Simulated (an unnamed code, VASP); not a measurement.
# One calculation of BeH2, two programs

```
CELL_PARAMETERS angstrom
0.00000 2.03645 2.03645
2.03645 0.00000 2.03645
2.03645 2.03645 0.00000
ATOMIC_POSITIONS crystal
Be 0.00000 0.00000 0.00000
H 0.25000 0.25000 0.25000
H 0.75000 0.75000 0.75000
```

Alike in both runs: task single point; functional r2SCAN; dispersion D4; k mesh 8 × 8 × 8; occupations fermi-dirac, width 0.1019 eV; no spin polarisation.

```csv
,VASP,unnamed code
version,VASP 6.6.1,unnamed code
potentials or method,"VASP PAW PBE potentials, release 64 (Be, H), cutoff 660 eV",PAW plane waves
valence electrons in the cell,4,4
```

```tsv
	VASP	unnamed code	unnamed code less VASP
gap on the k mesh at the Fermi level (eV)	none	none	-
pressure (GPa)	-8.1	-8.1	+0.02
```

VASP's potentials were made for PBE, not for r2SCAN. A gap of «none» marks a metal or a gap that the smearing closes.

How long it took:

|  | VASP | unnamed code |
| --- | --- | --- |
| wall time | not given | 2.3 s |
| run on | 1 core | 1 thread |
| processor | Intel Xeon Platinum 8488C (Sapphire Rapids) | Arm Neoverse V2 |
| launch command | `mpirun -np 1 vasp_std > vasp.out` | `dft run input.yaml --threads 1 --pin off --max-ram 2560MiB --backend cpu --events-out ev --progress --plain --runs-dir out` |

Each time is that of a single run on a host shared with other jobs, which can slow it. A run may also have computed things that aren't shown. The unnamed code was a development build.
